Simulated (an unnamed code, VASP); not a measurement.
## One calculation of C, two programs

Contents of INCAR:

```
SYSTEM = C
PREC = Accurate ; ENCUT = 520
EDIFF = 1E-6 ; ISMEAR = 0
SIGMA = 0.1 ; LREAL = .False.
LASPH = .True. ; NELM = 100
ALGO = Normal ; ISIF = 2
LWAVE = .False. ; LCHARG = .False.
LDIPOL = .True. ; IDIPOL = 3
DIPOL = 0.5 0.5 0.345 ; GGA = PE
IVDW = 12 ; NBANDS = 16
```

The input KPOINTS:

```
regular mesh
0
Gamma
  15 15 1
  0 0 0
```

File POSCAR:

```
C
1.0
    2.4657189589      0.0000000000      0.0000000000
   -1.2328594795      2.1353752570      0.0000000000
    0.0000000000      0.0000000000     17.5000000000
C
4
Direct
    0.3333333333      0.6666666667      0.2571428571
    0.6666666667      0.3333333333      0.2571428571
    0.3333333333      1.1666666667      0.4320000000
    0.6666666667      0.8333333333      0.4320000000
```

Input for the unnamed code:

```yaml
crystal:
  lattice:
    - [2.4657189589, 0.0, 0.0]
    - [-1.2328594795, 2.135375257, 0.0]
    - [0.0, 0.0, 17.5]
  atoms:
    - { symbol: C, position: [0.3333333333, 0.6666666667, 0.2571428571] }
    - { symbol: C, position: [0.6666666667, 0.3333333333, 0.2571428571] }
    - { symbol: C, position: [0.3333333333, 1.1666666667, 0.432] }
    - { symbol: C, position: [0.6666666667, 0.8333333333, 0.432] }
basis:
  ecutwfc: 420
kpoints:
  mp_grid: { grid: [15, 15, 1] }
hamiltonian:
  xc: pbe
  dispersion: d3bj
scf:
  occupations: { method: gaussian, width: 0.1 }
output:
  forces: true
  eigenvalues: true
efield:
  axis: 3
  dipole_correction: true
  ramp_width: 0.04
```

Alike in both runs: task single point; functional PBE; dispersion D3(BJ); k mesh 15 × 15 × 1; occupations gaussian, width 0.1 eV; no spin polarisation.

```csv
,VASP,unnamed code
version,VASP 6.6.1,unnamed code
potentials or method,"VASP PAW PBE potentials, release 64 (C)","scalar-relativistic, plane waves, PAW"
plane-wave cutoff (eV),520,420
valence electrons in the cell,16,16
```

|  | VASP | unnamed code | unnamed code less VASP |
| --- | --- | --- | --- |
| gap on the k mesh at the Fermi level (eV) | 0.37 | 0.37 | 0.000 |
| least direct gap on the mesh (eV) | 0.37 | 0.37 | 0.000 |
| rms of the force components (eV/Å) | 0.065 | 0.065 | -0.0002 |

Atom by atom the forces differ by 0.000 eV/Å (rms over components).

Run times:

- unnamed code: 4.1 s of wall time on 4 threads of an Arm Neoverse N1, started by `dft run input.yaml --threads 4 --pin off --max-ram 12288MiB --backend cpu --events-out ev --progress --plain --runs-dir out`.

Each time is that of a single run on a host shared with other jobs, which can slow it. A time includes anything else that the run computed. The unnamed code was a development build.
